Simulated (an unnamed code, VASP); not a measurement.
B3C2 in VASP and in the unnamed code

```
CELL_PARAMETERS angstrom
3.94627 0.00000 0.00000
-1.97314 3.41757 0.00000
0.00000 0.00000 4.31699
ATOMIC_POSITIONS crystal
B 0.50000 0.00000 0.00000
B 0.00000 0.50000 0.00000
B 0.50000 0.50000 0.00000
C 0.33333 0.66667 0.00000
C 0.66667 0.33333 0.00000
```

Alike in both runs: task relaxation of cell and atoms; functional PBE; k mesh 6 × 6 × 4; occupations gaussian, width 0.1 eV; no spin polarisation.

|  | VASP | unnamed code |
| --- | --- | --- |
| version | VASP 6.6.1 | unnamed code |
| potentials or method | VASP PAW PBE potentials, release 64 (B, C), cutoff 600 eV | scalar-relativistic, plane waves, PAW |
| valence electrons in the cell | 17 | 17 |

```tsv
	VASP	unnamed code	unnamed code less VASP
gap on the k mesh at the Fermi level, each at its own relaxed structure (eV)	none	none	-
relaxed volume (Å³/atom)	19.08	18.70	-0.382
relaxed cell length with the largest relative difference (Å)	4.308	4.209	-0.0992
```

A gap of «none» marks a metal or a gap that the smearing closes.

The k mesh is coarse, so the values compare programs but aren't converged. Noted on VASP's run: the volume moved by over 15 %.

Time and hardware:

|  | VASP | unnamed code |
| --- | --- | --- |
| wall time | not given | 38 s |
| run on | 1 core | 1 thread |
| processor | AMD EPYC 7R13 (Zen 3) | Intel Xeon at 2.5 GHz (Skylake/Cascade Lake) |
| launch command | `mpirun -np 1 vasp_std > vasp.out` | `dft run input.yaml --threads 1 --pin off --max-ram 2560MiB --backend cpu --events-out ev --progress --plain --runs-dir out` |

Each run was timed once on a shared host, so it is rough. The unnamed code's time covers its whole relaxation, of 12 steps. The unnamed code was a development build. These times show the scale of the cost.
